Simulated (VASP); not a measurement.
Set up this calculation in VASP 6.6.1, as the native input.

```yaml
Task: electric field gradients
Functional: PBE
Potentials_or_basis: VASP PAW PBE potentials, release 64 (Sn_d, I, O)
Cutoff: 520 eV
k_mesh: 5 × 4 × 3
Occupations: fermi-dirac, width 0.02 eV
Spin: no spin polarisation
Dipole_correction: no
Further_INCAR_settings: LREAL = Auto; ALGO = Normal; EDIFF = 1e-08; NBANDS = 71
```

The structure of SnI4O12 lies in POSCAR:

```
SnI4O12
1.0
    5.0576000000      0.0000000000      0.0000000000
    0.1062173362      6.2799017920      0.0000000000
    0.1980229617      0.3361895656      8.3774187989
Sn I O
1 4 12
Direct
    0.0000000000      0.0000000000      0.5000000000
    0.5055000000      0.7720000000      0.2463000000
    0.4945000000      0.2280000000      0.7537000000
    0.9787000000      0.7048000000      0.8461000000
    0.0213000000      0.2952000000      0.1539000000
    0.7720000000      0.9500000000      0.3070000000
    0.2280000000      0.0500000000      0.6930000000
    0.2930000000      0.7940000000      0.4240000000
    0.7070000000      0.2060000000      0.5760000000
    0.8520000000      0.7580000000      0.6430000000
    0.1480000000      0.2420000000      0.3570000000
    0.8290000000      0.4480000000      0.8720000000
    0.1710000000      0.5520000000      0.1280000000
    0.6620000000      0.5250000000      0.2980000000
    0.3380000000      0.4750000000      0.7020000000
    0.7370000000      0.8650000000      0.9480000000
    0.2630000000      0.1350000000      0.0520000000
```

These files were run (other wordings do the same):

INCAR

```
SYSTEM = SnI4O12
  PREC = Accurate
  ENCUT = 520
  EDIFF = 1E-8
  ISMEAR = -1
  SIGMA = 0.02
  LREAL = Auto
  LASPH = .TRUE.
  NELM = 100
  ALGO = Normal
  ISIF = 2
  LWAVE = .FALSE.
  LCHARG = .FALSE.
  GGA = PE
  LEFG = .TRUE.
  NBANDS = 71
```

KPOINTS

```
regular mesh
0
G
  5 4 3
  0 0 0
```

Potentials or basis: VASP PAW PBE potentials, release 64 (Sn_d, I, O).

Run with:

```sh
$ cat potpaw_PBE.64/Sn_d/POTCAR potpaw_PBE.64/I/POTCAR potpaw_PBE.64/O/POTCAR > POTCAR
$ mpirun -np 1 vasp_std > vasp.out
```

It gave:

```yaml
Pressure: 7.3 GPa
Largest_force: 1.610 eV/Å
Band_gap_on_the_k_mesh: 3.04 eV (least direct gap 3.16 eV)
Largest_electric_field_gradient_by_atom: Sn -62.0; I -548.3, -525.7 (each value once); O +129.0, +141.3, +135.0, +140.5, +150.4, +125.1 (each value once) V/Å²
```

Caveat: the cell stands under pressure; without QUAD_EFG the Cq values of the log hold for a quadrupole moment of 1 mb, not for the nuclei; spin-orbit coupling is left out, which moves the levels of the heavy elements; forces of over 1 eV/Å act on the atoms, so gaps and moduli don't describe the material at rest.

Run time: 31 min on 1 thread of Intel Xeon 8481C (shared host), peak memory 0.57 GiB.
